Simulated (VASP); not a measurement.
# Mo (Im-3m) in VASP: single point with PBEsol

Aim: the single point of Mo with PBEsol.

All numbers are computed with VASP 6.6.1; they aren't measurements. Logs are shortened: lines on timing, memory, paths and dates and some standing lists are left out, and cuts for length are marked.

## 1. The cell of the first run

The structure is cubic, space group Im-3m (No. 229). Conventional cell: a = 3.129 Å, b = 3.129 Å, c = 3.129 Å, α = 90.00°, β = 90.00°, γ = 90.00°. Within 3.6 Å of Mo (site symmetry m-3m) lie 14 Mo at 2.71 to 3.13 Å.

## 2. Single point, PBEsol

File INCAR:

```
PREC = Accurate
ENCUT = 500
EDIFF = 1E-6
ISMEAR = 0
SIGMA = 0.1
LREAL = F
LASPH = T
NELM = 120
ALGO = Normal
ISIF = 2
LWAVE = F
LCHARG = F
GGA = PS
NBANDS = 13
GGA_COMPAT = F
```

File KPOINTS:

```
regular mesh
0
Gamma
  18 18 18
```

File POSCAR:

```
Mo
1.0
   -1.5647222817      1.5647222817      1.5647222817
    1.5647222817     -1.5647222817      1.5647222817
    1.5647222817      1.5647222817     -1.5647222817
Mo
1
Direct
    0.0000000000      0.0000000000      0.0000000000
```

Potentials or basis: VASP PAW PBE potentials, release 64 (Mo_sv).

Command:

```console
cat potpaw_PBE.64/Mo_sv/POTCAR > POTCAR
mpirun -np 1 vasp_std > vasp.out
```

OUTCAR:

```text
PREC = Accurate
   ENCUT = 500
   EDIFF = 1E-6
   ISMEAR = 0
   LREAL = F
   LASPH = T
   NELM = 120
   ISIF = 2
   GGA = PS

 ion  position               nearest neighbor table
   1  0.000  0.000  0.000-

  LATTYP: Found a body centered cubic cell.
 ALAT       =     3.1294445634

  Lattice vectors:

 A1 = (  -1.5647222817,   1.5647222817,   1.5647222817)
 A2 = (   1.5647222817,  -1.5647222817,   1.5647222817)
 A3 = (   1.5647222817,   1.5647222817,  -1.5647222817)

Analysis of symmetry for initial positions (statically):
=====================================================================
 Subroutine PRICEL returns:
 Original cell was already a primitive cell.

 Routine SETGRP: Setting up the symmetry group for a
 body centered cubic supercell.

 Subroutine GETGRP returns: Found 48 space group operations
 (whereof 48 operations were pure point group operations)
 out of a pool of 48 trial point group operations.

The static configuration has the point symmetry O_h .

Analysis of symmetry for dynamics (positions and initial velocities):
=====================================================================
 Subroutine PRICEL returns:
 Original cell was already a primitive cell.

 Routine SETGRP: Setting up the symmetry group for a
 body centered cubic supercell.

 Subroutine GETGRP returns: Found 48 space group operations
 (whereof 48 operations were pure point group operations)
 out of a pool of 48 trial point group operations.

The dynamic configuration has the point symmetry O_h .

 Subroutine INISYM returns: Found 48 space group operations
 (whereof 48 operations are pure point group operations),
 and found     1 'primitive' translations

----------------------------------------------------------------------------------------

                                     Primitive cell

  volume of cell :      15.3240

  direct lattice vectors                    reciprocal lattice vectors
    -1.564722282  1.564722282  1.564722282     0.000000000  0.319545523  0.319545523
     1.564722282 -1.564722282  1.564722282     0.319545523  0.000000000  0.319545523
     1.564722282  1.564722282 -1.564722282     0.319545523  0.319545523  0.000000000

  length of vectors
     2.710178492  2.710178492  2.710178492     0.451905613  0.451905613  0.451905613

  position of ions in fractional coordinates (direct lattice)
[... 82 lines left out ...]
   NFREE  =      0    steps in history (QN), initial steepest desc. (CG)
   ISIF   =      2    stress and relaxation
   ISYM   =      2    0-nonsym 1-usesym 2-fastsym
   POTIM  = 0.5000    time-step for ionic-motion
   TEBEG  =    0.0;   TEEND  =   0.0 temperature during run
   PSTRESS=    0.0 pullay stress
   NELECT =      14.0000    total number of electrons
   NUPDOWN=      -1.0000    fix difference up-down
   EMIN   =  10.00;   EMAX   =-10.00  energy-range for DOS
   EFERMI =   0.00;   METHOD = LEGACY
   ISMEAR =     0;   SIGMA  =   0.10  broadening in eV -4-tet -1-fermi 0-gaus
   EFERMI_NEDOS =   21; number of points for ismear=-14 and -15
   IALGO  =     38    algorithm
   IMIX   =      4    mixing-type and parameters
     AMIX     =   0.40;   BMIX     =  1.00
     AMIX_MAG =   1.60;   BMIX_MAG =  1.00
  volume/ion in A,a.u.               =      15.32       103.41
  Fermi-wavevector in a.u.,A,eV,Ry     =   1.588523  3.001874 34.333025  2.523406
  Thomas-Fermi vector in A             =   2.687514
   LORBIT       =      0    0 simple, 1 ext, 2 COOP (PROOUT), +10 PAW based schemes
   GGA     = PS    functional components
   LHFCALC =     F    Hartree Fock is set to
   AEXX    =    0.0000 exact exchange contribution
   IVDW    =     0    specifies the selected vdW correction
   LEPSILON=     F    determine dielectric tensor
   LRPA    =     F    only Hartree local field effects (RPA)
 non-spin polarized calculation
 Gauss-broadening in eV      SIGMA  =   0.10
  energy-cutoff  :      500.00
  volume of cell :       15.32
 maximum number of plane-waves:       402
   NGX =  9   NGY =  9   NGZ =  9

 number of electron      13.9999998 magnetization

 Free energy of the ion-electron system (eV)
  ---------------------------------------------------
  ext. energy  EPLUGINS =         0.00000000
  ---------------------------------------------------
  free energy    TOTEN  =       -11.77797451 eV

  energy without entropy =      -11.77566004  energy(sigma->0) =      -11.77681727

 E-fermi :  12.8065     XC(G=0): -13.6413

 val. band max:       12.8051701112   @ k =  -0.3889   0.4444   0.2778
 cond. band min:      12.8108148458   @ k =   0.3889   0.1111  -0.0000
 fundamental gap:      0.0056447346
 Fermi energy:        12.8065460723

 k-point     1 :       0.0000    0.0000    0.0000
  band No.  band energies     occupation
      1     -48.4096      2.00000
      2     -21.6491      2.00000
      3     -21.6491      2.00000
      4     -21.6491      2.00000
      5       5.4369      2.00000
      6      11.3817      2.00000
      7      11.3817      2.00000
      8      11.3817      2.00000
      9      14.4709      0.00000
     10      14.4709      0.00000
     11      27.6242      0.00000
     12      27.6242      0.00000
     13      27.6242      0.00000
[... 354 lines left out ...]
  band No.  band energies     occupation
      1     -48.1205      2.00000
      2     -23.0579      2.00000
      3     -22.1684      2.00000
      4     -21.7277      2.00000
      5       7.7407      2.00000
      6       9.4439      2.00000
      7      12.8108      0.95186
      8      14.3871      0.00000
      9      15.5650      0.00000
     10      18.3524      0.00000
     11      24.7500      0.00000
     12      25.6532      0.00000
     13      30.0105      0.00000

 [... further k-points ...]

------------------------ aborting loop because EDIFF is reached ----------------------------------------

  FORCE on cell =-STRESS in cart. coord.  units (eV):
  Direction    XX          YY          ZZ          XY          YZ          ZX
  --------------------------------------------------------------------------------------
  -------------------------------------------------------------------------------------
  Total        0.0521198      0.0521198      0.0521198      0.0000000     -0.0000000      0.0000000
  in kB        5.4493057      5.4493057      5.4493057      0.0000000     -0.0000000      0.0000000
  external PRESSURE =       5.4493057 kB  Pullay stress =       0.0000000 kB

 VOLUME and BASIS-vectors are now :
 -----------------------------------------------------------------------------
  energy-cutoff  :      500.00
  volume of cell :       15.32
      direct lattice vectors                 reciprocal lattice vectors
    -1.564722282  1.564722282  1.564722282     0.000000000  0.319545523  0.319545523
     1.564722282 -1.564722282  1.564722282     0.319545523  0.000000000  0.319545523
     1.564722282  1.564722282 -1.564722282     0.319545523  0.319545523  0.000000000

 POSITION                                       TOTAL-FORCE (eV/Angst)
 -----------------------------------------------------------------------------------
      0.00000      0.00000      0.00000         0.000000      0.000000      0.000000
 -----------------------------------------------------------------------------------
    total drift:                                0.000000      0.000000      0.000000

  FREE ENERGIE OF THE ION-ELECTRON SYSTEM (eV)
  ---------------------------------------------------
  free  energy   TOTEN  =       -11.7779745081 eV

  energy  without entropy=      -11.7756600402  energy(sigma->0) =      -11.77681727
```

Wall time 12 s (1 thread of Intel Xeon (Emerald Rapids), shared host); peak memory 0.15 GiB.

What came out:

```yaml
Free_energy: -11.7780 eV
Pressure: 0.5 GPa
Band_gap_on_the_k_mesh: zero (bands 7 and 8 overlap by 5.53 eV)
```

Caveat: the PAW data sets were made with another functional, which shifts forces and pressure a little.
